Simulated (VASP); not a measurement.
Crystal: ZnF2.

```
Zn F
1.0
     0.00000    2.49265    2.49265
     2.49265    0.00000    2.49265
     2.49265    2.49265    0.00000
Zn F
1 2
Direct
  0.00000 0.00000 0.00000
  0.25000 0.25000 0.25000
  0.75000 0.75000 0.75000
```

Program: VASP 6.6.1. Alike in all runs: task single point; no spin polarisation; cell as given; smearing gaussian 0.01 eV. Hardware: 1 thread of Intel(R) Xeon(R) 6975P-C (Granite Rapids), with other jobs on the host.

Problem. Order these runs on this cell by their wall time, lowest first.
A. level PBEsol; potentials or basis VASP PAW PBE potentials, release 64 (Zn, F); k mesh 8 × 8 × 8; cutoff (eV) 600
B. level LDA; potentials or basis VASP PAW LDA potentials, release 64 (Zn, F); k mesh 4 × 4 × 4; cutoff (eV) 600
C. level r2SCAN; potentials or basis VASP PAW PBE potentials, release 64 (Zn, F); k mesh 6 × 6 × 6; cutoff (eV) 660

Solution. B (3.2 s), A (9.2 s), C (31 s).

Caveats: some runs use coarse meshes.
